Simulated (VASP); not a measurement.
**AlP: single point with PBE**

Crystal: AlP.

```
Al P
1.0
     0.00000    2.73926    2.73926
     2.73926    0.00000    2.73926
     2.73926    2.73926    0.00000
Al P
1 1
Direct
  0.00000 0.00000 0.00000
  0.25000 0.25000 0.25000
```

| Property | Result |
| --- | --- |
| Program | VASP 6.6.1 |
| Task | single point |
| Functional | PBE |
| Potentials or basis | VASP PAW PBE potentials, release 64 (Al, P) |
| Cutoff | 500 eV |
| k mesh | 8 × 8 × 8 |
| Occupations | gaussian, width 0.01 eV |
| Spin | no spin polarisation |

```json
{
  "Pressure": "1.3 GPa",
  "Band gap on the k mesh": "1.60 eV, indirect (least direct gap 3.22 eV)"
}
```

Levels at points of the mesh, in eV from the valence-band top:
```tsv
k point	band 2	band 3	band 4	band 5	band 6	band 7
(0.00, 0.00, 0.00)	0.00	0.00	0.00	3.22	4.55	4.55
(0.50, 0.00, 0.00)	-5.48	-0.76	-0.76	2.78	4.82	4.82
(0.50, 0.50, 0.00)	-5.27	-2.08	-2.08	1.60	2.47	10.99
```

Run time: 13 s on 1 thread of Intel Xeon 8259CL (shared host), peak memory 0.15 GiB.

A k mesh can miss the band edges. PBE gaps usually lie below the measured ones, often by a third to a half.
